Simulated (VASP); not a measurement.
Si11N16 (a cell with a defect): single point with PBE

The system is Si11N16 (a cell with a defect).

```
Si N
1.0
     7.66392    0.00000    0.00000
    -3.83196    6.63715    0.00000
     0.00000    0.00000    5.85255
Si N
11 16
Direct
  0.19380 0.81874 0.38914
  0.41384 0.23536 0.12147
  0.82939 0.59322 0.11393
  0.20167 0.41474 0.38005
  0.58476 0.77302 0.36453
  0.78220 0.17650 0.12618
  0.21250 0.82697 0.86823
  0.63446 0.46848 0.53524
  0.19619 0.41424 0.88313
  0.58842 0.76233 0.87273
  0.78685 0.17806 0.62994
  0.32588 0.67460 0.36461
  0.67189 0.32463 0.13372
  0.93581 0.64789 0.37248
  0.28538 0.97313 0.13264
  0.67237 0.70640 0.12138
  0.39705 0.35589 0.37480
  0.04418 0.32294 0.13518
  0.71827 0.03215 0.37492
  0.33454 0.67748 0.87852
  0.67594 0.30731 0.65780
  0.97093 0.65731 0.89033
  0.27235 0.95449 0.62447
  0.64850 0.69406 0.61504
  0.36201 0.33789 0.89982
  0.05353 0.32122 0.62619
  0.72308 0.02686 0.87805
```

```yaml
Program: VASP 6.6.1
Task: single point
Functional: PBE
Potentials_or_basis: VASP PAW PBE potentials, release 64 (Si, N)
Cutoff: 520 eV
k_mesh: 1 × 1 × 1, shifted
Occupations: fermi-dirac, width 0.01 eV
Spin: no spin polarisation
```

```yaml
Largest_force: 0.183 eV/Å
```

Forces in eV/Å, atoms in the order of the input:
```
Si  -0.032 -0.138  0.007
Si  -0.024  0.096 -0.008
Si  -0.025 -0.088 -0.024
Si  -0.049  0.005  0.044
Si   0.028 -0.048  0.025
Si   0.071  0.090  0.016
Si  -0.033 -0.070  0.026
Si   0.079  0.009  0.040
Si  -0.067  0.009 -0.049
Si   0.032 -0.041  0.029
Si   0.071  0.053 -0.059
N   -0.043  0.033  0.063
N    0.074  0.087 -0.060
N    0.064  0.134  0.108
N    0.018 -0.094 -0.012
N   -0.005 -0.008  0.007
N   -0.028 -0.002 -0.081
N   -0.043 -0.051  0.018
N   -0.039  0.041  0.037
N   -0.062  0.011  0.081
N   -0.031  0.002 -0.081
N    0.015  0.025 -0.169
N    0.066  0.030  0.015
N   -0.017 -0.001 -0.076
N    0.058 -0.063  0.022
N   -0.062 -0.072  0.045
N   -0.015  0.053  0.034
```

Levels at points of the mesh, in eV from the Fermi level:
```tsv
k point	band 60	band 61	band 62	band 63	band 64	band 65	band 66	band 67	band 68	band 69
(0.25, 0.25, 0.25)	-1.35	-1.07	-0.94	-0.69	-0.28	2.73	3.56	3.72	4.24	4.43
```

Run time: 6.6 min on 1 thread of AMD EPYC 7R43 64-Core Processor (Zen 3) (shared host), peak memory 0.43 GiB.

Caveat: the cell carries a net charge on a neutralising background, which shifts energy and pressure; the cell is charged against a uniform background, so pressure and absolute levels hang on convention.
